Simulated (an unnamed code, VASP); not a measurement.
## BaCd3Se4: VASP beside the unnamed code

Contents of INCAR:

```
SYSTEM = BaCd3Se4
PREC = Accurate
ENCUT = 600
EDIFF = 1E-7
ISMEAR = 0
SIGMA = 0.15
LREAL = .FALSE.
LASPH = .TRUE.
NELM = 60
ALGO = Normal
ISIF = 3
LWAVE = .FALSE.
LCHARG = .FALSE.
GGA = PE
IBRION = 2
NSW = 36
EDIFFG = -0.08
```

The input KPOINTS:

```
regular mesh
0
G
  2 2 2
  0 0 0
```

The input POSCAR:

```
BaCd3Se4
1.0
    5.4738044800      0.0000000000      0.0000000000
    0.0000000000      5.4738044800      0.0000000000
    0.0000000000      0.0000000000      8.9837812400
Ba Cd Se
1 3 4
Direct
    0.5000000000      0.5000000000      0.5000000000
    0.0000000000      0.5000000000      0.5000000000
    0.5000000000      0.0000000000      0.5000000000
    0.0000000000      0.0000000000      0.0000000000
    0.5000000000      0.5000000000      0.7352973800
    0.5000000000      0.5000000000      0.2647026200
    0.5000000000      0.5000000000      0.0000000000
    0.0000000000      0.0000000000      0.5000000000
```

Input for the unnamed code:

```yaml
crystal:
  lattice:
    - [5.47380448, 0.0, 0.0]
    - [0.0, 5.47380448, 0.0]
    - [0.0, 0.0, 8.98378124]
  atoms:
    - { symbol: Ba, position: [0.5, 0.5, 0.5] }
    - { symbol: Cd, position: [0.0, 0.5, 0.5] }
    - { symbol: Cd, position: [0.5, 0.0, 0.5] }
    - { symbol: Cd, position: [0.0, 0.0, 0.0] }
    - { symbol: Se, position: [0.5, 0.5, 0.73529738] }
    - { symbol: Se, position: [0.5, 0.5, 0.26470262] }
    - { symbol: Se, position: [0.5, 0.5, 0.0] }
    - { symbol: Se, position: [0.0, 0.0, 0.5] }
basis:
  ecutwfc: 420
kpoints:
  mp_grid: { grid: [2, 2, 2] }
hamiltonian:
  xc: pbe
scf:
  occupations: { method: gaussian, width: 0.15 }
  lower_state_search: "off"
output:
  forces: true
  stress: true
  eigenvalues: true
relax:
  adjacent_minimum: "off"
  f_tol: 0.08
  max_steps: 16
  cell: { stress_tol: 0.8 }
```

Alike in both runs: task relaxation of cell and atoms; functional PBE; k mesh 2 × 2 × 2; occupations gaussian, width 0.15 eV; no spin polarisation.

|  | VASP | unnamed code |
| --- | --- | --- |
| version | VASP 6.6.1 | unnamed code |
| potentials or method | VASP PAW PBE potentials, release 64 (Ba_sv, Cd, Se) | scalar-relativistic, plane waves, PAW |
| plane-wave cutoff (eV) | 600 | 420 |
| valence electrons in the cell | 70 | 134 |

The unnamed code gave:

```
gap on the k mesh at the Fermi level, each at its own relaxed structure (eV)  : none
relaxed volume (Å³/atom)                                                      : 52.20
relaxed length of the cell vector where the two differ most in proportion (Å) : 6.169
```

**Question.** What did VASP give for the same quantities?

**Answer.** gap on the k mesh at the Fermi level, each at its own relaxed structure (eV): none; relaxed volume (Å³/atom): 54.59; relaxed length of the cell vector where the two differ most in proportion (Å): 6.339.

A gap of «none» marks a metal or a gap that the smearing closes. VASP's potentials hold 70 valence electrons a cell and the unnamed code's 134, so a difference there can come from the potentials and not from the codes.

The k mesh is coarse, so the values compare programs but aren't converged. Spin-orbit coupling is off throughout. Noted on VASP's run: the volume moved by over 15 %.

How long it took:

|  | VASP | unnamed code |
| --- | --- | --- |
| wall time | not given | 47 s |
| run on | 1 core | 1 thread |
| processor | Intel Xeon 8259CL | AMD EPYC 9R45 (Zen 5) |
| launch command | `mpirun -np 1 vasp_std > vasp.out` | `dft run input.yaml --threads 1 --pin off --max-ram 2560MiB --backend cpu --events-out ev --progress --plain --runs-dir out` |

Each time is that of a single run on a host shared with other jobs, which can slow it. The unnamed code's time covers its whole relaxation, of 9 steps. The unnamed code was a development build.
